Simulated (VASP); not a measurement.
# SbP (zincblende type) (F-43m) in VASP: a series of runs

The runs below take SbP (zincblende type) through relaxation of cell and atoms, single point, with PBEsol.

Program: VASP 6.6.1. These are calculated values, not measurements. Logs are shortened: lines on timing, memory, paths and dates and some standing lists are left out, and cuts for length are marked.

## (1) The cell of the first run

Symmetry: F-43m, No. 216, cubic system. The conventional cell has a = 5.842 Å, b = 5.842 Å, c = 5.842 Å, α = 90.00°, β = 90.00°, γ = 90.00°. Sb (site symmetry -43m) has 4 P at 2.53 Å within 3.3 Å. Within 3.3 Å of P (site symmetry -43m) lie 4 Sb at 2.53 Å.

## (2) Relaxation of cell and atoms, PBEsol

INCAR

```
PREC = Accurate
ENCUT = 600
EDIFF = 1E-6
ISMEAR = -1
SIGMA = 0.08
LREAL = False
LASPH = True
NELM = 60
ALGO = Normal
ISIF = 3
LWAVE = False
LCHARG = False
GGA = PS
IBRION = 2
NSW = 60
EDIFFG = -0.005
```

KPOINTS

```
Automatic mesh
0
Gamma
  11 11 11
```

POSCAR

```
SbP
1.0
    0.0000000000      2.9211096368      2.9211096368
    2.9211096368      0.0000000000      2.9211096368
    2.9211096368      2.9211096368      0.0000000000
Sb P
1 1
Direct
    0.0000000000      0.0000000000      0.0000000000
    0.2500000000      0.2500000000      0.2500000000
```

Potentials or basis: VASP PAW PBE potentials, release 64 (Sb, P).

The run is started by

```
$ cat potpaw_PBE.64/Sb/POTCAR potpaw_PBE.64/P/POTCAR > POTCAR
$ mpirun -np 1 vasp_std > vasp.out
```

OUTCAR:

```text
PREC = Accurate
   ENCUT = 600
   EDIFF = 1E-6
   ISMEAR = -1
   LREAL = False
   LASPH = True
   NELM = 60
   ISIF = 3
   GGA = PS
   IBRION = 2
   NSW = 60
   EDIFFG = -0.005

 ion  position               nearest neighbor table
   1  0.000  0.000  0.000-   2 2.53   2 2.53   2 2.53   2 2.53
   2  0.250  0.250  0.250-   1 2.53   1 2.53   1 2.53   1 2.53

  LATTYP: Found a face centered cubic cell.
 ALAT       =     5.8422192736

  Lattice vectors:

 A1 = (   0.0000000000,   2.9211096368,   2.9211096368)
 A2 = (   2.9211096368,   0.0000000000,   2.9211096368)
 A3 = (   2.9211096368,   2.9211096368,   0.0000000000)

Analysis of symmetry for initial positions (statically):
=====================================================================
 Subroutine PRICEL returns:
 Original cell was already a primitive cell.

 Routine SETGRP: Setting up the symmetry group for a
 face centered cubic supercell.

 Subroutine GETGRP returns: Found 24 space group operations
 (whereof 24 operations were pure point group operations)
 out of a pool of 48 trial point group operations.

The static configuration has the point symmetry T_d .

Analysis of symmetry for dynamics (positions and initial velocities):
=====================================================================
 Subroutine PRICEL returns:
 Original cell was already a primitive cell.

 Routine SETGRP: Setting up the symmetry group for a
 face centered cubic supercell.

 Subroutine GETGRP returns: Found 24 space group operations
 (whereof 24 operations were pure point group operations)
 out of a pool of 48 trial point group operations.

The dynamic configuration has the point symmetry T_d .

 Subroutine INISYM returns: Found 24 space group operations
 (whereof 24 operations are pure point group operations),
 and found     1 'primitive' translations

----------------------------------------------------------------------------------------

                                     Primitive cell

  volume of cell :      49.8510

  direct lattice vectors                    reciprocal lattice vectors
     0.000000000  2.921109637  2.921109637    -0.171167831  0.171167831  0.171167831
     2.921109637  0.000000000  2.921109637     0.171167831 -0.171167831  0.171167831
     2.921109637  2.921109637  0.000000000     0.171167831  0.171167831 -0.171167831

  length of vectors
     4.131072866  4.131072866  4.131072866     0.296471380  0.296471380  0.296471380

  position of ions in fractional coordinates (direct lattice)
     0.000000000  0.000000000  0.000000000
     0.250000000  0.250000000  0.250000000
[... 64 lines left out ...]
   ions per type =               1   1
   NGX,Y,Z   is equivalent  to a cutoff of  14.49, 14.49, 14.49 a.u.
   NGXF,Y,Z  is equivalent  to a cutoff of  28.97, 28.97, 28.97 a.u.
 SYSTEM =  unknown system
   PREC   = accura    normal or accurate (medium, high low for compatibility)
   ISTART =      0    job   : 0-new  1-cont  2-samecut
   ICHARG =      2    charge: 1-file 2-atom 10-const
   ISPIN  =      1    spin polarized calculation?
   LNONCOLLINEAR =      F non collinear calculations
   LSORBIT =      F    spin-orbit coupling
   LASPH  =      T    aspherical Exc in radial PAW
   ENCUT  =  600.0 eV  44.10 Ry    6.64 a.u.   8.25  8.25  8.25*2*pi/ulx,y,z
   NELM   =     60;   NELMIN=  2; NELMDL= -5     # of ELM steps
   EDIFF  = 0.1E-05   stopping-criterion for ELM
   LREAL  =      F    real-space projection
   EDIFFG = -.5E-02   stopping-criterion for IOM
   NSW    =     60    number of steps for IOM
   IBRION =      2    ionic relax: 0-MD 1-quasi-New 2-CG
   NFREE  =      1    steps in history (QN), initial steepest desc. (CG)
   ISIF   =      3    stress and relaxation
   ISYM   =      2    0-nonsym 1-usesym 2-fastsym
   POTIM  = 0.5000    time-step for ionic-motion
   TEBEG  =    0.0;   TEEND  =   0.0 temperature during run
   PSTRESS=    0.0 pullay stress
   NELECT =      10.0000    total number of electrons
   NUPDOWN=      -1.0000    fix difference up-down
   EMIN   =  10.00;   EMAX   =-10.00  energy-range for DOS
   EFERMI =   0.00;   METHOD = LEGACY
   ISMEAR =    -1;   SIGMA  =   0.08  broadening in eV -4-tet -1-fermi 0-gaus
   EFERMI_NEDOS =   21; number of points for ismear=-14 and -15
   IALGO  =     38    algorithm
   IMIX   =      4    mixing-type and parameters
     AMIX     =   0.40;   BMIX     =  1.00
     AMIX_MAG =   1.60;   BMIX_MAG =  1.00
  volume/ion in A,a.u.               =      24.93       168.21
  Fermi-wavevector in a.u.,A,eV,Ry     =   0.958334  1.810989 12.495650  0.918404
  Thomas-Fermi vector in A             =   2.087432
   LORBIT       =      0    0 simple, 1 ext, 2 COOP (PROOUT), +10 PAW based schemes
   GGA     = PS    functional components
   LHFCALC =     F    Hartree Fock is set to
   AEXX    =    0.0000 exact exchange contribution
   IVDW    =     0    specifies the selected vdW correction
   LEPSILON=     F    determine dielectric tensor
   LRPA    =     F    only Hartree local field effects (RPA)
 conjugate gradient relaxation of ions
 non-spin polarized calculation
  energy-cutoff  :      600.00
  volume of cell :       49.85
 maximum number of plane-waves:      1687
 NGX is ok and might be reduce to    36

--------------------------------------- Ionic step        1  -------------------------------------------

 number of electron      10.0000000 magnetization

 Free energy of the ion-electron system (eV)
  ---------------------------------------------------
  ext. energy  EPLUGINS =         0.00000000
  ---------------------------------------------------
  free energy    TOTEN  =        -9.01402860 eV

  energy without entropy =       -8.99371015  energy(sigma->0) =       -9.00386938

 E-fermi :   6.9140     XC(G=0):  -9.6385

 val. band max:        6.9105275299   @ k =   0.2727   0.2727   0.0000
 cond. band min:       6.9371432049   @ k =   0.3636   0.2727   0.0000
 fundamental gap:      0.0266156750
 Fermi energy:         6.9139792076

 k-point     1 :       0.0000    0.0000    0.0000
  band No.  band energies     occupation
      1      -7.5021      2.00000
      2       3.3982      2.00000
      3       4.2444      2.00000
      4       4.2444      2.00000
      5       4.2444      2.00000
      6       7.2970      0.01653
      7       7.2970      0.01653
      8       7.2970      0.01653
      9      11.8413      0.00000
[... 419 lines left out ...]
--------------------------------------- Ionic step        5  -------------------------------------------

 number of electron       9.9999999 magnetization

 Free energy of the ion-electron system (eV)
  ---------------------------------------------------
  ext. energy  EPLUGINS =         0.00000000
  ---------------------------------------------------
  free energy    TOTEN  =        -9.34055684 eV

  energy without entropy =       -9.31948132  energy(sigma->0) =       -9.33001908

 E-fermi :   4.8422     XC(G=0):  -8.8645

 val. band max:        4.8246657242   @ k =   0.3636   0.2727   0.0909
 cond. band min:       5.0447973575   @ k =  -0.4545   0.3636   0.1818
 fundamental gap:      0.2201316333
 Fermi energy:         4.8421925479

 k-point     1 :       0.0000    0.0000    0.0000
  band No.  band energies     occupation
      1      -8.0950      2.00000
      2       0.2769      2.00000
      3       2.6537      2.00000
      4       2.6537      2.00000
      5       2.6537      2.00000
      6       5.4457      0.00106
      7       5.4457      0.00106
      8       5.4457      0.00106
      9       9.5768      0.00000
[... 305 lines left out ...]
  FREE ENERGIE OF THE ION-ELECTRON SYSTEM (eV)
  ---------------------------------------------------
  free  energy   TOTEN  =        -9.3405568413 eV

  energy  without entropy=       -9.3194813221  energy(sigma->0) =       -9.33001908

 reached required accuracy - stopping structural energy minimisation
```

OSZICAR:

```text
N       E                     dE             d eps       ncg     rms          rms(c)
DAV:   1     0.329506030135E+02    0.32951E+02   -0.41357E+03  1008   0.971E+02
DAV:   2    -0.765136558009E+01   -0.40602E+02   -0.39895E+02  1461   0.136E+02
DAV:   3    -0.919264659882E+01   -0.15413E+01   -0.15334E+01  1236   0.298E+01
DAV:   4    -0.920490616984E+01   -0.12260E-01   -0.12254E-01  1308   0.300E+00
[... 38 lines left out ...]
DAV:   1    -0.934070661055E+01   -0.19836E-03   -0.36640E-03  1045   0.344E-01    0.590E-02
DAV:   2    -0.934059473979E+01    0.11187E-03   -0.22488E-04  1020   0.833E-02    0.304E-02
DAV:   3    -0.934055939422E+01    0.35346E-04   -0.62220E-05  1070   0.450E-02    0.788E-03
DAV:   4    -0.934055664478E+01    0.27494E-05   -0.80691E-06  1230   0.154E-02    0.498E-03
DAV:   5    -0.934055684133E+01   -0.19655E-06   -0.26041E-07   509   0.390E-03
   5 F= -.93405568E+01 E0= -.93300191E+01  d E =-.491691E-04
```

CONTCAR:

```text
SbP
   1.00000000000000
     0.0000000000000000    3.1043726336209243    3.1043726336209243
     3.1043726336209243   -0.0000000000000000    3.1043726336209243
     3.1043726336209243    3.1043726336209243    0.0000000000000000
  Sb              P
     1     1
Direct
     0.0000000000000000    1.0000000000000000    0.0000000000000000
     0.2500000000000000    0.2500000000000000    0.2500000000000000

  0.00000000E+00  0.00000000E+00  0.00000000E+00
  0.00000000E+00  0.00000000E+00  0.00000000E+00
```

Run time: 68 s. Hardware: 1 thread of AMD EPYC 9R45 (Zen 5), shared host; peak memory 0.2 GiB.

What came out:

```
Free energy                           : -9.3406 eV
Relaxed volume                        : 29.92 Å³/atom
Relaxed cell                          : a = 4.390 Å, b = 4.390 Å, c = 4.390 Å, α = 60.00°, β = 60.00°, γ = 60.00°
Space group after relaxing (to 0.1 Å) : F-43m (No. 216)
Energy gained by relaxing             : 163.3 meV/atom
Ionic steps                           : 5
Pressure after relaxing               : 0.0 GPa
Band gap on the k mesh                : zero (bands 5 and 6 overlap by 1.11 eV)
```

Step by step:
```
step  energy change (eV)  largest force (eV/Å)  pressure (GPa)  volume (Å³)
   1              0.0000                0.0000           12.11        49.85
   2             -0.2760                0.0000           -3.12        64.72
   3             -0.3265                0.0000            0.05        59.79
   4             -0.3265                0.0000           -0.11        60.00
   5             -0.3265                0.0000            0.02        59.83
```

Final structure:
```
CELL_PARAMETERS angstrom
0.00000 3.10437 3.10437
3.10437 0.00000 3.10437
3.10437 3.10437 0.00000
ATOMIC_POSITIONS crystal
Sb 0.00000 0.00000 0.00000
P 0.25000 0.25000 0.25000
```

Caveat: the volume moved by over 15 % at a fixed basis, so the end points are rough; the PAW data sets were made with another functional, which shifts forces and pressure a little; spin-orbit coupling is left out, which moves the levels of the heavy elements.

## (3) Single point, PBEsol (11.94 Å³/atom)

This run uses another cell than the first one, of 11.94 Å³/atom.

INCAR

```
PREC = Accurate
ENCUT = 500
EDIFF = 1E-6
ISMEAR = -1
SIGMA = 0.08
LREAL = F
LASPH = T
NELM = 120
ALGO = Normal
ISIF = 2
LWAVE = F
LCHARG = F
GGA = PS
NBANDS = 12
GGA_COMPAT = F
```

KPOINTS

```
regular mesh
0
Gamma
  11 11 11
```

POSCAR

```
SbP
1.0
    0.0000000000      2.2855588345      2.2855588345
    2.2855588345      0.0000000000      2.2855588345
    2.2855588345      2.2855588345      0.0000000000
Sb P
1 1
Direct
    0.0000000000      0.0000000000      0.0000000000
    0.2500000000      0.2500000000      0.2500000000
```

Potentials or basis: VASP PAW PBE potentials, release 64 (Sb, P).

The run is started by

```
$ cat potpaw_PBE.64/Sb/POTCAR potpaw_PBE.64/P/POTCAR > POTCAR
$ mpirun -np 1 vasp_std > vasp.out
```

Run time: 11 s. Hardware: 1 thread of Intel Xeon 8481C, shared host; peak memory 0.15 GiB.

It converged, with:

| Item | Value |
| --- | --- |
| Free energy | 4.9138 eV |
| Pressure | 293.6 GPa |
| Band gap on the k mesh | zero (bands 5 and 6 overlap by 3.35 eV) |

Levels at points of the mesh, in eV from the Fermi level:
| k point | band 3 | band 4 | band 5 | band 6 | band 7 | band 8 |
| --- | --- | --- | --- | --- | --- | --- |
| (0.00, 0.00, 0.00) | -3.30 | -3.30 | -0.64 | -0.64 | -0.64 | 1.59 |

Caveat: the cell stands under pressure; the PAW data sets were made with another functional, which shifts forces and pressure a little; spin-orbit coupling is left out, which moves the levels of the heavy elements.

The gap in the log of VASP goes by the Fermi energy; the results here count the filled bands.